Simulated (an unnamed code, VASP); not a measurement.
# ZrSe6: VASP beside the unnamed code

```
Zr Se
1.0
     8.52814    0.00000    0.00000
    -4.26407    7.38558    0.00000
     0.00000    0.00000    3.47542
Zr Se
1 6
Direct
  0.00000 0.00000 0.00000
  0.29111 0.00000 0.50000
  0.70889 0.00000 0.50000
  0.00000 0.29111 0.50000
  0.00000 0.70889 0.50000
  0.70889 0.70889 0.50000
  0.29111 0.29111 0.50000
```

Change from the starting cell: species swapped into the SmC6 type (P6/mmm, No. 191).

Alike in both runs: functional PBE; k mesh 6 × 6 × 12; occupations gaussian, width 0.1 eV; no spin polarisation.

The unnamed code relaxed the structure, and its values are those at the end. VASP's run is a single point on that final structure, the one shown.

|  | VASP | unnamed code |
| --- | --- | --- |
| version | VASP 6.6.1 | unnamed code |
| potentials or method | VASP PAW PBE potentials, release 64 (Zr_sv, Se) | scalar-relativistic, plane waves, PAW |
| plane-wave cutoff (eV) | 520 | 420 |
| valence electrons in the cell | 48 | 108 |

```tsv
	VASP	unnamed code	unnamed code less VASP
gap on the k mesh at the Fermi level (eV)	none	none	-
pressure (GPa)	0.1	0.0	-0.06
rms of the force components (eV/Å)	0.008	0.000	-0.0079
```

A gap of «none» marks a metal or a gap that the smearing closes. With one functional, cell and mesh, what is left measures potentials, basis and numerics. VASP's potentials hold 48 valence electrons a cell and the unnamed code's 108, so a difference there can come from the potentials and not from the codes.

Time and hardware:

|  | VASP | unnamed code |
| --- | --- | --- |
| wall time | not given | 109 s |
| run on | 1 core | 1 thread |
| processor | Intel Xeon 6975P-C (Granite Rapids) | Arm Neoverse V1 |
| launch command | `mpirun -np 1 vasp_std > vasp.out` | `dft run input.yaml --threads 1 --pin off --max-ram 2048MiB --backend cpu --events-out ev --progress --plain --runs-dir out` |

Each run was timed once on a host shared with other jobs, which can slow it. The unnamed code's time covers its whole relaxation, of 2 steps. The unnamed code was a development build. These times show the scale of the cost.
